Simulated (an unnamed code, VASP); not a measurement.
## Al2Cu: VASP beside the unnamed code

```
Al Cu
1.0
    -2.99890    2.99890    2.39274
     2.99890   -2.99890    2.39274
     2.99890    2.99890   -2.39274
Al Cu
4 2
Direct
  0.84139 0.65861 0.50000
  0.65861 0.15861 0.81721
  0.34139 0.84139 0.18279
  0.15861 0.34139 0.50000
  0.25000 0.25000 0.00000
  0.75000 0.75000 0.00000
```

Alike in both runs: task relaxation of cell and atoms; functional PBE; k mesh 4 × 4 × 4; occupations gaussian, width 0.1 eV; no spin polarisation.

```csv
,VASP,unnamed code
version,VASP 6.6.1,unnamed code
potentials or method,"VASP PAW PBE potentials, release 64 (Al, Cu)","scalar-relativistic, plane waves, PAW"
plane-wave cutoff (eV),600,420
valence electrons in the cell,34,50
```

```tsv
	VASP	unnamed code	unnamed code less VASP
gap on the k mesh at the Fermi level, each at its own relaxed structure (eV)	none	none	-
relaxed volume (Å³/atom)	14.92	14.92	0.000
relaxed length of the cell vector where the two differ most in proportion (Å)	4.949	4.949	-0.0002
```

A gap of «none» marks a metal or a gap that the smearing closes. VASP's potentials hold 34 valence electrons a cell and the unnamed code's 50, so a difference there can come from the potentials and not from the codes.

The k mesh is coarse, so the values compare programs but aren't converged.

How long it took:

|  | VASP | unnamed code |
| --- | --- | --- |
| wall time | not given | 6.8 s |
| run on | 1 core | 1 thread |
| processor | Intel Xeon 6975P-C (Granite Rapids) | Intel Xeon 6975P-C (Granite Rapids) |
| launch command | `mpirun -np 1 vasp_std > vasp.out` | `dft run input.yaml --threads 1 --pin off --max-ram 2560MiB --backend cpu --events-out ev --progress --plain --runs-dir out` |

Each time is that of a single run on a shared host, so it is rough. The unnamed code's time covers its whole relaxation, of 4 steps. The unnamed code was a development build. These times show the scale of the cost.
